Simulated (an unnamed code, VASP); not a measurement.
# Two plane-wave programs on Be7S

File INCAR:

```
SYSTEM = Be7S
PREC = Accurate ; ENCUT = 600
EDIFF = 1E-7 ; ISMEAR = 0
SIGMA = 0.2 ; LREAL = .FALSE.
LASPH = .TRUE. ; NELM = 120
ALGO = Normal ; ISIF = 3
LWAVE = .FALSE. ; LCHARG = .FALSE.
GGA = PE ; IBRION = 2
NSW = 36 ; EDIFFG = -0.08
GGA_COMPAT = .FALSE. ; NELMIN = 4
```

The input KPOINTS:

```
regular mesh
0
G
  4 4 4
  0 0 0
```

File POSCAR:

```
Be7S
1.0
    4.5877141200      0.0000000000      0.0000000000
    0.0000000000      4.5877141200      0.0000000000
    0.0000000000      0.0000000000      4.5877141200
Be S
7 1
Direct
    0.2526152100      0.2526152100      0.2526152100
    0.0000000000      0.5000000000      0.5000000000
    0.5000000000      0.5000000000      0.0000000000
    0.5000000000      0.0000000000      0.5000000000
    0.7473847900      0.2526152100      0.7473847900
    0.7473847900      0.7473847900      0.2526152100
    0.2526152100      0.7473847900      0.7473847900
    0.0000000000      0.0000000000      0.0000000000
```

Input for the unnamed code:

```yaml
crystal:
  lattice:
    - [4.58771412, 0.0, 0.0]
    - [0.0, 4.58771412, 0.0]
    - [0.0, 0.0, 4.58771412]
  atoms:
    - { symbol: Be, position: [0.25261521, 0.25261521, 0.25261521] }
    - { symbol: Be, position: [0.0, 0.5, 0.5] }
    - { symbol: Be, position: [0.5, 0.5, 0.0] }
    - { symbol: Be, position: [0.5, 0.0, 0.5] }
    - { symbol: Be, position: [0.74738479, 0.25261521, 0.74738479] }
    - { symbol: Be, position: [0.74738479, 0.74738479, 0.25261521] }
    - { symbol: Be, position: [0.25261521, 0.74738479, 0.74738479] }
    - { symbol: S, position: [0.0, 0.0, 0.0] }
basis:
  ecutwfc: 420
kpoints:
  mp_grid: { grid: [4, 4, 4] }
hamiltonian:
  xc: pbe
scf:
  occupations: { method: gaussian, width: 0.2 }
  lower_state_search: "off"
output:
  forces: true
  stress: true
  eigenvalues: true
relax:
  adjacent_minimum: "off"
  f_tol: 0.08
  max_steps: 16
  cell: { stress_tol: 0.8 }
```

Change from the starting cell: species swapped into the Si7Ge type (P-43m, No. 215).

Alike in both runs: task relaxation of cell and atoms; functional PBE; k mesh 4 × 4 × 4; occupations gaussian, width 0.2 eV; no spin polarisation.

|  | VASP | unnamed code |
| --- | --- | --- |
| version | VASP 6.6.1 | unnamed code |
| potentials or method | VASP PAW PBE potentials, release 64 (Be, S) | scalar-relativistic, plane waves, PAW |
| plane-wave cutoff (eV) | 600 | 420 |
| valence electrons in the cell | 20 | 20 |

The unnamed code gave:

```
gap on the k mesh at the Fermi level, each at its own relaxed structure (eV)  : none
relaxed volume (Å³/atom)                                                      : 15.31
relaxed length of the cell vector where the two differ most in proportion (Å) : 4.967
```

Problem. Which values does VASP return?

Solution. gap on the k mesh at the Fermi level, each at its own relaxed structure (eV): none; relaxed volume (Å³/atom): 15.55; relaxed length of the cell vector where the two differ most in proportion (Å): 4.992.

A gap of «none» marks a metal or a gap that the smearing closes.

Noted on VASP's run: the volume moved by over 15 %.

Cost of the runs:

|  | unnamed code | VASP |
| --- | --- | --- |
| wall time | 7.2 s | not given |
| run on | 1 thread | 1 core |
| processor | AMD EPYC 7R43 (Zen 3) | Intel Xeon 8259CL |
| launch command | `dft run input.yaml --threads 1 --pin off --max-ram 2560MiB --backend cpu --events-out ev --progress --plain --runs-dir out` | `mpirun -np 1 vasp_std > vasp.out` |

Each run was timed once on a shared host, so it is rough. The unnamed code's time covers its whole relaxation, of 5 steps. The unnamed code was a development build. These times show the scale of the cost.
